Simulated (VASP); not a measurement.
Write the native input for VASP 6.6.1 that does the following.

* Task: single point
* Functional: PBEsol
* Potentials or basis: VASP PAW PBE potentials, release 64 (Fe)
* Cutoff: 520 eV
* k mesh: 24 × 24 × 14
* Occupations: gaussian, width 0.15 eV
* Spin: no spin polarisation
* Dipole correction: no
* Further INCAR settings: ALGO = Fast; EDIFF = 1e-06; NBANDS = 15

The structure of Fe lies in POSCAR:

```
Fe
1.0
    2.5696603029      0.0000000000      0.0000000000
   -1.2848301515      2.2253911014      0.0000000000
    0.0000000000      0.0000000000      3.4474335477
Fe
2
Direct
    0.3333333333      0.6666666667      0.2500000000
    0.6666666667      0.3333333333      0.7500000000
```

This cell differs from its parent crystal: ratio of the length along z to the lengths across it x 0.85, volume and fractional coordinates fixed.

One way to write it, as run:

INCAR

```
ALGO = Fast
EDIFF = 1E-6
ENCUT = 520
GGA = PS
ISIF = 2
ISMEAR = 0
LASPH = True
LCHARG = False
LREAL = False
LWAVE = False
NBANDS = 15
NELM = 100
PREC = Accurate
SIGMA = 0.15
```

KPOINTS

```
k-points
0
Gamma
  24 24 14
```

Potentials or basis: VASP PAW PBE potentials, release 64 (Fe).

Launch:

```bash
$ cat potpaw_PBE.64/Fe/POTCAR > POTCAR
$ mpirun -np 1 vasp_std > vasp.out
```

It gave:

```json
{
 "Pressure": "7.4 GPa",
 "Band gap on the k mesh": "zero (band 8 reaches 8.05 eV, above the bottom of band 9 at 6.43 eV)"
}
```

Caveat: the PAW data sets were made with another functional, which shifts forces and pressure a little; the run has no spin polarisation.

It took 90 s on 1 thread of AMD EPYC 9R45 96-Core Processor (Zen 5) (shared host), peak memory 0.2 GiB.
